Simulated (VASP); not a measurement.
Input of a VASP 6.6.1 run:

Contents of POSCAR:

```
GaN
1.0
    3.1800000000      0.0000000000      0.0000000000
   -1.5900000000      2.7539610000      0.0000000000
    0.0000000000      0.0000000000      5.1660000000
Ga N
2 2
Direct
    0.3333333333      0.6666666667      0.0000000000
    0.6666666667      0.3333333333      0.5000000000
    0.3333333333      0.6666666667      0.3750000000
    0.6666666667      0.3333333333      0.8750000000
```

Contents of INCAR.step1:

```
SYSTEM = GaN
ALGO = Normal ; EDIFF = 1E-5
ENCUT = 660 ; GGA = PE
GGA_COMPAT = .FALSE. ; ISMEAR = 0
LASPH = .TRUE. ; LCHARG = .FALSE.
LREAL = .FALSE. ; LWAVE = .TRUE.
NBANDS = 26 ; NELM = 120
PREC = Accurate ; SIGMA = 0.01
```

INCAR.step2

```
SYSTEM = GaN
ALGO = Normal ; EDIFF = 1E-6
ENCUT = 660 ; GGA_COMPAT = .FALSE.
ISIF = 2 ; ISMEAR = 0
ISTART = 1 ; LASPH = .TRUE.
LCHARG = .FALSE. ; LMIXTAU = .TRUE.
LREAL = .FALSE. ; LWAVE = .FALSE.
METAGGA = R2SCAN ; NBANDS = 26
NELM = 120 ; PREC = Accurate
SIGMA = 0.01
```

Contents of KPOINTS:

```
k-points
0
G
  6 6 4
  0 0 0
```

Potentials or basis: VASP PAW PBE potentials, release 64 (Ga_d, N).

Command:

```bash
$ cat potpaw_PBE.64/Ga_d/POTCAR potpaw_PBE.64/N/POTCAR > POTCAR
$ cp INCAR.step1 INCAR
$ mpirun -np 1 vasp_std > vasp.out
$ cp INCAR.step2 INCAR
$ mpirun -np 1 vasp_std > vasp.out
```

Question: Predict the band gap on the k mesh.

Answer: 2.38 eV.

Question: Estimate the largest force.

Answer: 0.140 eV/Å.

Question: What does it give for the pressure?

Answer: 2.2 GPa.

Stress tensor (GPa, compression positive):
```
1.46 0.00 0.00
0.00 1.46 0.00
0.00 0.00 3.53
```

Caveat: the PAW data sets were made with another functional, which shifts forces and pressure a little. r2SCAN opens gaps a little over a GGA but as a rule still falls short of measured ones.

Run time: the r2SCAN single point behind this (4 atoms in its input) took 4.5 min of wall time on one MPI rank of Intel Xeon 8481C. The host was shared with other jobs, which can slow a run.
